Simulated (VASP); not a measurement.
# MoSe (F-43m) in VASP: notebook, part 2 of 2

VASP 6.6.1.

## Step 4: Single point, r2SCAN+U, collinear spin

POSCAR reads:

```
MoSe
1.0
    0.0000000000      3.0255539538      3.0255539538
    3.0255539538      0.0000000000      3.0255539538
    3.0255539538      3.0255539538      0.0000000000
Mo Se
1 1
Direct
    0.0000000000      0.0000000000      0.0000000000
    0.2500000000      0.2500000000      0.2500000000
```

INCAR.step1 reads:

```
SYSTEM = MoSe
  ALGO = Normal
  EDIFF = 1E-5
  ENCUT = 550
  GGA = PE
  GGA_COMPAT = .FALSE.
  ISMEAR = 0
  ISPIN = 2
  LASPH = .TRUE.
  LCHARG = .FALSE.
  LDAU = .TRUE.
  LDAUJ = 0 0
  LDAUL = 2 -1
  LDAUTYPE = 2
  LDAUU = 4.38 0
  LMAXMIX = 4
  LREAL = .FALSE.
  LWAVE = .TRUE.
  MAGMOM = 2 0
  NBANDS = 21
  NELM = 200
  PREC = Accurate
  SIGMA = 0.1
```

INCAR.step2 reads:

```
SYSTEM = MoSe
  ALGO = Normal
  EDIFF = 1E-6
  ENCUT = 550
  GGA_COMPAT = .FALSE.
  ISIF = 2
  ISMEAR = 0
  ISPIN = 2
  ISTART = 1
  LASPH = .TRUE.
  LCHARG = .FALSE.
  LDAU = .TRUE.
  LDAUJ = 0 0
  LDAUL = 2 -1
  LDAUPRINT = 1
  LDAUTYPE = 2
  LDAUU = 4.38 0
  LMAXMIX = 4
  LMIXTAU = .TRUE.
  LORBIT = 11
  LREAL = .FALSE.
  LWAVE = .FALSE.
  MAGMOM = 2 0
  METAGGA = R2SCAN
  NBANDS = 21
  NELM = 200
  PREC = Accurate
  SIGMA = 0.1
```

KPOINTS reads:

```
k-points
0
G
  12 12 12
  0 0 0
```

Potentials or basis: VASP PAW PBE potentials, release 64 (Mo_sv, Se).

Command:

```sh
$ cat potpaw_PBE.64/Mo_sv/POTCAR potpaw_PBE.64/Se/POTCAR > POTCAR
$ cp INCAR.step1 INCAR
$ mpirun -np 1 vasp_std > vasp.out
$ cp INCAR.step2 INCAR
$ mpirun -np 1 vasp_std > vasp.out
```

OUTCAR:

```text
SYSTEM = MoSe
   EDIFF = 1E-6
   ENCUT = 550
   ISIF = 2
   ISMEAR = 0
   ISPIN = 2
   ISTART = 1
   LASPH = .TRUE.
   LORBIT = 11
   LREAL = .FALSE.
   METAGGA = R2SCAN
   NELM = 200
   PREC = Accurate

 ion  position               nearest neighbor table
   1  0.000  0.000  0.000-   2 2.62   2 2.62   2 2.62   2 2.62
   2  0.250  0.250  0.250-   1 2.62   1 2.62   1 2.62   1 2.62

  LATTYP: Found a face centered cubic cell.
 ALAT       =     6.0511079076

  Lattice vectors:

 A1 = (   0.0000000000,   3.0255539538,   3.0255539538)
 A2 = (   3.0255539538,   0.0000000000,   3.0255539538)
 A3 = (   3.0255539538,   3.0255539538,   0.0000000000)

Analysis of symmetry for initial positions (statically):
=====================================================================
 Subroutine PRICEL returns:
 Original cell was already a primitive cell.

 Routine SETGRP: Setting up the symmetry group for a
 face centered cubic supercell.

 Subroutine GETGRP returns: Found 24 space group operations
 (whereof 24 operations were pure point group operations)
 out of a pool of 48 trial point group operations.

The static configuration has the point symmetry T_d .

Analysis of symmetry for dynamics (positions and initial velocities):
=====================================================================
 Subroutine PRICEL returns:
 Original cell was already a primitive cell.

 Routine SETGRP: Setting up the symmetry group for a
 face centered cubic supercell.

 Subroutine GETGRP returns: Found 24 space group operations
 (whereof 24 operations were pure point group operations)
 out of a pool of 48 trial point group operations.

The dynamic configuration has the point symmetry T_d .

Analysis of structural, dynamic, and magnetic symmetry:
=====================================================================
 Subroutine PRICEL returns:
 Original cell was already a primitive cell.
[... 182 lines left out ...]
  o =  0.8262  v =  0.0000 -0.0000 -0.9333 -0.0000  0.3590  0.0000  0.0000  0.0000  0.0000  0.0000      0.0000  0.0000  0.0000  0.0000  0.0000  0.0000  0.0000  0.0000  0.0000  0.0000

 number of electron      20.0000000 magnetization       4.0000000

 Free energy of the ion-electron system (eV)
  ---------------------------------------------------
  ext. energy  EPLUGINS =         0.00000000
  ---------------------------------------------------
  free energy    TOTEN  =       -36.53604923 eV

  energy without entropy =      -36.53213856  energy(sigma->0) =      -36.53409390

 E-fermi :   4.7105     XC(G=0):  -9.6625

 val. band max:        4.6932667607   @ k =  -0.4167   0.2500   0.0833
 cond. band min:       4.7606848516   @ k =   0.3333   0.2500   0.0000
 fundamental gap:      0.0674180909
 Fermi energy:         4.7105149506

 spin component 1

 k-point     1 :       0.0000    0.0000    0.0000
  band No.  band energies     occupation
      1     -59.1929      1.00000
      2     -32.8020      1.00000
      3     -32.8020      1.00000
      4     -32.8020      1.00000
      5      -9.8352      1.00000
      6      -0.6438      1.00000
[... 1145 lines left out ...]
     20      17.7476      0.00000
     21      20.1516      0.00000

 [... further k-points ...]

------------------------ aborting loop because EDIFF is reached ----------------------------------------

  FORCE on cell =-STRESS in cart. coord.  units (eV):
  Direction    XX          YY          ZZ          XY          YZ          ZX
  --------------------------------------------------------------------------------------
  -------------------------------------------------------------------------------------
  Total        1.4417115      1.4417115      1.4417115      0.0000000     -0.0000000      0.0000000
  in kB       41.7007874     41.7007874     41.7007874      0.0000000     -0.0000000      0.0000000
  external PRESSURE =      41.7007874 kB  Pullay stress =       0.0000000 kB

 VOLUME and BASIS-vectors are now :
 -----------------------------------------------------------------------------
  energy-cutoff  :      550.00
  volume of cell :       55.39
      direct lattice vectors                 reciprocal lattice vectors
     0.000000000  3.025553954  3.025553954    -0.165258993  0.165258993  0.165258993
     3.025553954  0.000000000  3.025553954     0.165258993 -0.165258993  0.165258993
     3.025553954  3.025553954  0.000000000     0.165258993  0.165258993 -0.165258993

 POSITION                                       TOTAL-FORCE (eV/Angst)
 -----------------------------------------------------------------------------------
      0.00000      0.00000      0.00000        -0.000000     -0.000000     -0.000000
      1.51278      1.51278      1.51278         0.000000      0.000000      0.000000
 -----------------------------------------------------------------------------------
    total drift:                                0.000000      0.000000      0.000000

  FREE ENERGIE OF THE ION-ELECTRON SYSTEM (eV)
  ---------------------------------------------------
  free  energy   TOTEN  =       -36.5360492347 eV

  energy  without entropy=      -36.5321385585  energy(sigma->0) =      -36.53409390

 total charge

# of ion       s       p       d       tot
------------------------------------------
    1        2.216   6.081   3.947  12.244
    2        1.441   2.468   0.046   3.955
--------------------------------------------------
tot          3.656   8.549   3.993  16.199

 magnetization (x)

# of ion       s       p       d       tot
------------------------------------------
    1        0.073   0.044   3.520   3.637
    2        0.001  -0.235   0.042  -0.192
--------------------------------------------------
tot          0.074  -0.191   3.562   3.445
```

OSZICAR.step1:

```text
N       E                     dE             d eps       ncg     rms          rms(c)
DAV:   1     0.141332949039E+03    0.14133E+03   -0.10027E+04  6144   0.906E+02
DAV:   2    -0.408991878769E+01   -0.14542E+03   -0.14057E+03  7057   0.251E+02
DAV:   3    -0.863464871929E+01   -0.45447E+01   -0.44977E+01  7239   0.398E+01
DAV:   4    -0.866306068949E+01   -0.28412E-01   -0.28407E-01  6628   0.353E+00
DAV:   5    -0.866324282099E+01   -0.18213E-03   -0.18213E-03  7239   0.293E-01    0.890E+00
DAV:   6    -0.912356414469E+01   -0.46032E+00   -0.53509E+00  6378   0.109E+01    0.680E+00
DAV:   7    -0.952102604966E+01   -0.39746E+00   -0.33240E-01  6488   0.328E+00    0.404E+00
DAV:   8    -0.981161615646E+01   -0.29059E+00   -0.31489E-01  6398   0.333E+00    0.269E+00
DAV:   9    -0.980047309312E+01    0.11143E-01   -0.16803E-01  6689   0.274E+00    0.153E+00
DAV:  10    -0.982630214699E+01   -0.25829E-01   -0.66545E-02  6351   0.165E+00    0.669E-01
DAV:  11    -0.983630200349E+01   -0.99999E-02   -0.15760E-02  6486   0.728E-01    0.218E-01
DAV:  12    -0.983806441233E+01   -0.17624E-02   -0.12754E-03  6686   0.234E-01    0.735E-02
DAV:  13    -0.983821449424E+01   -0.15008E-03   -0.13697E-04  6978   0.746E-02    0.408E-02
DAV:  14    -0.983822486069E+01   -0.10366E-04   -0.11838E-05  6149   0.205E-02    0.322E-02
DAV:  15    -0.983825638947E+01   -0.31529E-04   -0.23435E-05  6517   0.289E-02    0.916E-03
DAV:  16    -0.983826162262E+01   -0.52332E-05   -0.57503E-06  4925   0.137E-02
   1 F= -.98382616E+01 E0= -.98359330E+01  d E =-.465723E-02  mag=     4.0001
```

It took 23 min on 1 thread of Oxide Virtual Turin-like, shared host; peak memory 0.31 GiB.

Results:

* Free energy: -36.5360 eV
* Pressure: 4.2 GPa
* Band gap on the k mesh: zero (filled and empty bands overlap)
* Net moment: 4.00 μB per cell
* Site moments: Mo +3.64; Se -0.19 μB
* Valence electrons inside the program's atomic spheres: Mo 12.24; Se 3.96

Eigenvalues of the final occupation matrices:
```tsv
site	spin	trace	eigenvalues
site 1 d	1	3.77	0.70 0.70 0.70 0.83 0.83
site 1 d	2	0.22	0.02 0.02 0.06 0.06 0.06
```

Caveat: the cell stands under pressure; the PAW data sets were made with another functional, which shifts forces and pressure a little.

## Step 5: Single point, r2SCAN+U, collinear spin

POSCAR reads:

```
MoSe
1.0
    0.0000000000      3.0255539217      3.0255539217
    3.0255539217      0.0000000000      3.0255539217
    3.0255539217      3.0255539217      0.0000000000
Mo Se
1 1
Direct
    0.0000000000      0.0000000000      0.0000000000
    0.2500000000      0.2500000000      0.2500000000
```

INCAR.step1 is that of step 4.

INCAR.step2 is that of step 4.

KPOINTS is that of step 4.

Potentials or basis: VASP PAW PBE potentials, release 64 (Mo_sv, Se).

Command:

```sh
$ cat potpaw_PBE.64/Mo_sv/POTCAR potpaw_PBE.64/Se/POTCAR > POTCAR
$ cp INCAR.step1 INCAR
$ mpirun -np 1 vasp_std > vasp.out
$ cp INCAR.step2 INCAR
$ mpirun -np 1 vasp_std > vasp.out
```

OUTCAR:

```text
SYSTEM = MoSe
   EDIFF = 1E-6
   ENCUT = 550
   ISIF = 2
   ISMEAR = 0
   ISPIN = 2
   ISTART = 1
   LASPH = .TRUE.
   LORBIT = 11
   LREAL = .FALSE.
   METAGGA = R2SCAN
   NELM = 200
   PREC = Accurate

 ion  position               nearest neighbor table
   1  0.000  0.000  0.000-   2 2.62   2 2.62   2 2.62   2 2.62
   2  0.250  0.250  0.250-   1 2.62   1 2.62   1 2.62   1 2.62

  LATTYP: Found a face centered cubic cell.
 ALAT       =     6.0511078434

  Lattice vectors:

 A1 = (   0.0000000000,   3.0255539217,   3.0255539217)
 A2 = (   3.0255539217,   0.0000000000,   3.0255539217)
 A3 = (   3.0255539217,   3.0255539217,   0.0000000000)

Analysis of symmetry for initial positions (statically):
=====================================================================
 Subroutine PRICEL returns:
 Original cell was already a primitive cell.

 Routine SETGRP: Setting up the symmetry group for a
 face centered cubic supercell.

 Subroutine GETGRP returns: Found 24 space group operations
 (whereof 24 operations were pure point group operations)
 out of a pool of 48 trial point group operations.

The static configuration has the point symmetry T_d .

Analysis of symmetry for dynamics (positions and initial velocities):
=====================================================================
 Subroutine PRICEL returns:
 Original cell was already a primitive cell.

 Routine SETGRP: Setting up the symmetry group for a
 face centered cubic supercell.

 Subroutine GETGRP returns: Found 24 space group operations
 (whereof 24 operations were pure point group operations)
 out of a pool of 48 trial point group operations.

The dynamic configuration has the point symmetry T_d .

Analysis of structural, dynamic, and magnetic symmetry:
=====================================================================
 Subroutine PRICEL returns:
 Original cell was already a primitive cell.

 Routine SETGRP: Setting up the symmetry group for a
 face centered cubic supercell.

 Subroutine GETGRP returns: Found 24 space group operations
 (whereof 24 operations were pure point group operations)
 out of a pool of 48 trial point group operations.

The overall configuration has the point symmetry T_d .

 Subroutine INISYM returns: Found 24 space group operations
 (whereof 24 operations are pure point group operations),
 and found     1 'primitive' translations

----------------------------------------------------------------------------------------

                                     Primitive cell

  volume of cell :      55.3917

  direct lattice vectors                    reciprocal lattice vectors
     0.000000000  3.025553922  3.025553922    -0.165258995  0.165258995  0.165258995
[... 114 lines left out ...]
   J (eV)           for each species LDAUJ =   0.0  0.0
   METAGGA = R2SCAN    functional components
   LHFCALC =     F    Hartree Fock is set to
   AEXX    =    0.0000 exact exchange contribution
   IVDW    =     0    specifies the selected vdW correction
   LEPSILON=     F    determine dielectric tensor
   LRPA    =     F    only Hartree local field effects (RPA)
 spin polarized calculation
 Gauss-broadening in eV      SIGMA  =   0.10
  energy-cutoff  :      550.00
  volume of cell :       55.39
 maximum number of plane-waves:      1640
 NGX is ok and might be reduce to    36

atom =   1  type =  1  l = 2

 onsite density matrix

spin component  1

  0.7046 -0.0000  0.0000 -0.0000 -0.0000
 -0.0000  0.7046  0.0000 -0.0000 -0.0000
  0.0000  0.0000  0.8262 -0.0000  0.0000
 -0.0000 -0.0000 -0.0000  0.7046  0.0000
 -0.0000 -0.0000  0.0000  0.0000  0.8262

spin component  2

  0.0617  0.0000 -0.0000 -0.0000 -0.0000
  0.0000  0.0617  0.0000  0.0000 -0.0000
 -0.0000  0.0000  0.0167  0.0000 -0.0000
 -0.0000  0.0000  0.0000  0.0617  0.0000
 -0.0000 -0.0000 -0.0000  0.0000  0.0167

 occupancies and eigenvectors

  o =  0.0167  v =  0.0000  0.0000  0.0000  0.0000  0.0000  0.0000 -0.0000  0.9999 -0.0000  0.0170      0.0000  0.0000  0.0000  0.0000  0.0000  0.0000  0.0000  0.0000  0.0000  0.0000
  o =  0.0167  v =  0.0000  0.0000  0.0000  0.0000  0.0000  0.0000 -0.0000  0.0170  0.0000 -0.9999      0.0000  0.0000  0.0000  0.0000  0.0000  0.0000  0.0000  0.0000  0.0000  0.0000
  o =  0.0617  v =  0.0000  0.0000  0.0000  0.0000  0.0000  0.0000 -0.9399 -0.0000  0.3414  0.0000      0.0000  0.0000  0.0000  0.0000  0.0000  0.0000  0.0000  0.0000  0.0000  0.0000
  o =  0.0617  v =  0.0000  0.0000  0.0000  0.0000  0.0000  0.0000 -0.3414 -0.0000 -0.9399 -0.0000      0.0000  0.0000  0.0000  0.0000  0.0000  0.0000  0.0000  0.0000  0.0000  0.0000
  o =  0.0617  v =  0.0000  0.0000  0.0000  0.0000  0.0000  1.0000  0.0000  0.0000  0.0000  0.0000      0.0000  0.0000  0.0000  0.0000  0.0000  0.0000  0.0000  0.0000  0.0000  0.0000
  o =  0.7046  v =  0.0000  0.4449 -0.0000 -0.8956  0.0000  0.0000  0.0000  0.0000  0.0000  0.0000      0.0000  0.0000  0.0000  0.0000  0.0000  0.0000  0.0000  0.0000  0.0000  0.0000
  o =  0.7046  v =  1.0000  0.0000  0.0000  0.0000  0.0000  0.0000  0.0000  0.0000  0.0000  0.0000      0.0000  0.0000  0.0000  0.0000  0.0000  0.0000  0.0000  0.0000  0.0000  0.0000
  o =  0.7046  v =  0.0000 -0.8956  0.0000 -0.4449  0.0000  0.0000  0.0000  0.0000  0.0000  0.0000      0.0000  0.0000  0.0000  0.0000  0.0000  0.0000  0.0000  0.0000  0.0000  0.0000
  o =  0.8262  v =  0.0000 -0.0000 -0.9717  0.0000  0.2364  0.0000  0.0000  0.0000  0.0000  0.0000      0.0000  0.0000  0.0000  0.0000  0.0000  0.0000  0.0000  0.0000  0.0000  0.0000
  o =  0.8262  v =  0.0000  0.0000  0.2364  0.0000  0.9717  0.0000  0.0000  0.0000  0.0000  0.0000      0.0000  0.0000  0.0000  0.0000  0.0000  0.0000  0.0000  0.0000  0.0000  0.0000

 number of electron      20.0000000 magnetization       4.0000000

 Free energy of the ion-electron system (eV)
  ---------------------------------------------------
  ext. energy  EPLUGINS =         0.00000000
  ---------------------------------------------------
  free energy    TOTEN  =       -36.53604919 eV

  energy without entropy =      -36.53213852  energy(sigma->0) =      -36.53409385

 E-fermi :   4.7105     XC(G=0):  -9.6625

 val. band max:        4.6932671127   @ k =  -0.4167   0.2500   0.0833
 cond. band min:       4.7606851991   @ k =   0.3333   0.2500   0.0000
 fundamental gap:      0.0674180864
 Fermi energy:         4.7105153075

 spin component 1

 k-point     1 :       0.0000    0.0000    0.0000
  band No.  band energies     occupation
      1     -59.1929      1.00000
      2     -32.8020      1.00000
      3     -32.8020      1.00000
      4     -32.8020      1.00000
      5      -9.8352      1.00000
      6      -0.6438      1.00000
[... 1145 lines left out ...]
     20      17.7476      0.00000
     21      20.1516      0.00000

 [... further k-points ...]

------------------------ aborting loop because EDIFF is reached ----------------------------------------

  FORCE on cell =-STRESS in cart. coord.  units (eV):
  Direction    XX          YY          ZZ          XY          YZ          ZX
  --------------------------------------------------------------------------------------
  -------------------------------------------------------------------------------------
  Total        1.4417123      1.4417123      1.4417123      0.0000000     -0.0000000      0.0000000
  in kB       41.7008102     41.7008102     41.7008102      0.0000000     -0.0000000      0.0000000
  external PRESSURE =      41.7008102 kB  Pullay stress =       0.0000000 kB

 VOLUME and BASIS-vectors are now :
 -----------------------------------------------------------------------------
  energy-cutoff  :      550.00
  volume of cell :       55.39
      direct lattice vectors                 reciprocal lattice vectors
     0.000000000  3.025553922  3.025553922    -0.165258995  0.165258995  0.165258995
     3.025553922  0.000000000  3.025553922     0.165258995 -0.165258995  0.165258995
     3.025553922  3.025553922  0.000000000     0.165258995  0.165258995 -0.165258995

 POSITION                                       TOTAL-FORCE (eV/Angst)
 -----------------------------------------------------------------------------------
      0.00000      0.00000      0.00000         0.000000      0.000000      0.000000
      1.51278      1.51278      1.51278        -0.000000     -0.000000     -0.000000
 -----------------------------------------------------------------------------------
    total drift:                                0.000000      0.000000      0.000000

  FREE ENERGIE OF THE ION-ELECTRON SYSTEM (eV)
  ---------------------------------------------------
  free  energy   TOTEN  =       -36.5360491917 eV

  energy  without entropy=      -36.5321385156  energy(sigma->0) =      -36.53409385

 total charge

# of ion       s       p       d       tot
------------------------------------------
    1        2.216   6.081   3.947  12.244
    2        1.441   2.468   0.046   3.955
--------------------------------------------------
tot          3.656   8.549   3.993  16.199

 magnetization (x)

# of ion       s       p       d       tot
------------------------------------------
    1        0.073   0.044   3.520   3.637
    2        0.001  -0.235   0.042  -0.192
--------------------------------------------------
tot          0.074  -0.191   3.562   3.445
```

Run time: 21 min. Hardware: 1 thread of Oxide Virtual Turin-like, shared host; peak memory 0.31 GiB.

Results:

* Free energy: -36.5360 eV
* Pressure: 4.2 GPa
* Band gap on the k mesh: zero (filled and empty bands overlap)
* Net moment: 4.00 μB per cell
* Site moments: Mo +3.64; Se -0.19 μB
* Valence electrons inside the program's atomic spheres: Mo 12.24; Se 3.96

Eigenvalues of the final occupation matrices:
| site | spin | trace | eigenvalues |
| --- | --- | --- | --- |
| site 1 d | 1 | 3.77 | 0.70 0.70 0.70 0.83 0.83 |
| site 1 d | 2 | 0.22 | 0.02 0.02 0.06 0.06 0.06 |

Caveat: the cell stands under pressure; the PAW data sets were made with another functional, which shifts forces and pressure a little.

## Step 6: The runs side by side

```csv
cell,k mesh,cutoff (eV),gap on the mesh (eV),pressure (GPa),moment (μB)
"a = 4.084, b = 4.084, c = 8.168 Å, angles 60.0°, 4 atoms, atomic positions A",12 × 12 × 6,520,none,13.1,0.00
"a = 4.184 Å, angles 60.0°, 2 atoms, atomic positions B",12 × 12 × 12,550,none,9.8,4.00
"a = 4.279 Å, angles 60.0°, 2 atoms, atomic positions B",12 × 12 × 12,550,none,4.2,4.00
```

Alike in all rows: task single point; level r2SCAN+U; potentials or basis VASP PAW PBE potentials, release 64 (Mo_sv, Se); spin collinear; Mo d U = 4.38 eV; smearing gaussian 0.1 eV.

Caveats: the cell stands under pressure; the PAW data sets were made with another functional, which shifts forces and pressure a little.

Absolute energies hang on the potentials; compare differences alone.

The gap in the log of VASP goes by the Fermi energy; the results here count the filled bands.